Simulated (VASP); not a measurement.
Here is a VASP 6.6.1 calculation.

The input INCAR:

```
ALGO = Normal
EDIFF = 1E-7
EDIFFG = -0.08
ENCUT = 600
GGA = PE
GGA_COMPAT = False
IBRION = 2
ISIF = 3
ISMEAR = 0
LASPH = True
LCHARG = False
LREAL = False
LWAVE = False
NELM = 120
NELMIN = 4
NSW = 36
PREC = Accurate
SIGMA = 0.2
```

Contents of KPOINTS:

```
k-points
0
Gamma
  5 5 5
```

Contents of POSCAR:

```
GaO3
1.0
    3.7144186900      0.0000000000      0.0000000000
    0.0000000000      3.7144186900      0.0000000000
    0.0000000000      0.0000000000      3.7144186900
Ga O
1 3
Direct
    0.5000000000      0.5000000000      0.5000000000
    0.0000000000      0.5000000000      0.5000000000
    0.5000000000      0.0000000000      0.5000000000
    0.5000000000      0.5000000000      0.0000000000
```

Potentials or basis: VASP PAW PBE potentials, release 64 (Ga_d, O).

Launch:

```sh
$ cat potpaw_PBE.64/Ga_d/POTCAR potpaw_PBE.64/O/POTCAR > POTCAR
$ mpirun -np 1 vasp_std > vasp.out
```

What does it give for the relaxed cell?

a = 3.867 Å, b = 3.867 Å, c = 3.867 Å, α = 90.00°, β = 90.00°, γ = 90.00°.

What does it give for the space group after relaxing (to 0.1 Å)?

Pm-3m (No. 221).

Predict the band gap on the k mesh.

zero (an odd number of electrons rules out a gap without spin polarisation).

The path:
```csv
step,energy change (eV),largest force (eV/Å),pressure (GPa),volume (Å³)
1,0.0000,0.0000,15.20,51.25
2,-0.2419,0.0000,-4.39,60.80
3,-0.2838,0.0000,0.05,57.84
```

Caveat: an odd number of electrons without spin polarisation forces a metal; a magnetic or distorted state may lie lower.

The PBE cell relaxation behind this (4 atoms in its input) took 36 s (wall time) on one MPI rank of Intel Xeon 8481C. The host was shared with other jobs.
